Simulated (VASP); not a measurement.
Li, 1 atom in the cell. It takes space group Fm-3m (No. 225, cubic). The conventional cell has a = 4.250 Å, b = 4.250 Å, c = 4.250 Å, α = 90.00°, β = 90.00°, γ = 90.00°. Li (site symmetry m-3m) has 12 Li at 3.00 Å within 4.0 Å.  This cell differs from its parent crystal: volume scaled by 0.95.

```yaml
Program: VASP 6.6.1
Task: electric field gradients
Functional: PBE
Potentials_or_basis: VASP PAW PBE potentials, release 64 (Li_sv)
Cutoff: 520 eV
k_mesh: 17 × 17 × 17
Occupations: fermi-dirac, width 0.08 eV
Spin: no spin polarisation
Dipole_correction: no
Further_INCAR_settings: ALGO = Normal; EDIFF = 1e-08; NBANDS = 8
```

Potentials or basis: VASP PAW PBE potentials, release 64 (Li_sv).

Launch:

```bash
$ cat potpaw_PBE.64/Li_sv/POTCAR > POTCAR
$ mpirun -np 1 vasp_std > vasp.out
```

Hardware: 1 thread of Intel(R) Xeon(R) 6975P-C (Granite Rapids), on a shared host.

**Question.** How long does it take, and how much memory?

**Answer.** It took 7 s on 1 thread of Intel(R) Xeon(R) 6975P-C (Granite Rapids) (shared host), peak memory 0.14 GiB. Counts: scf iterations 12, k points 165.
